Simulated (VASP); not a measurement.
A run of VASP 6.6.1 is set up as follows.

Contents of INCAR:

```
ALGO = Normal ; EDIFF = 1E-6
ENCUT = 500 ; GGA = PE
GGA_COMPAT = F ; ISIF = 2
ISMEAR = 0 ; LASPH = T
LCHARG = T ; LELF = T
LREAL = F ; LVHAR = T
LWAVE = F ; NBANDS = 11
NELM = 120 ; PREC = Accurate
SIGMA = 0.02
```

KPOINTS

```
k-points
0
Gamma
  10 10 10
```

The input POSCAR:

```
Si
1.0
    0.0000000000      2.8148157734      2.8148157734
    2.8148157734      0.0000000000      2.8148157734
    2.8148157734      2.8148157734      0.0000000000
Si
2
Direct
    0.7500000000      0.7500000000      0.7500000000
    0.5000000000      0.5000000000      0.5000000000
```

Potentials or basis: VASP PAW PBE potentials, release 64 (Si).

Run with:

```sh
$ cat potpaw_PBE.64/Si/POTCAR > POTCAR
$ mpirun -np 1 vasp_std > vasp.out
```

Q: Predict the pressure.

A: -6.4 GPa.

Q: What does it give for the band gap on the k mesh?

A: 0.75 eV (least direct gap 2.18 eV).

Caveat: the cell stands under tension. Expect the measured gap to be larger: semilocal functionals such as PBE lack the derivative discontinuity.

Cost: the PBE single point behind this (2 atoms in its input) took 21 s of wall time on one MPI rank of Intel Xeon 8481C. The host was shared, so the time is rough.
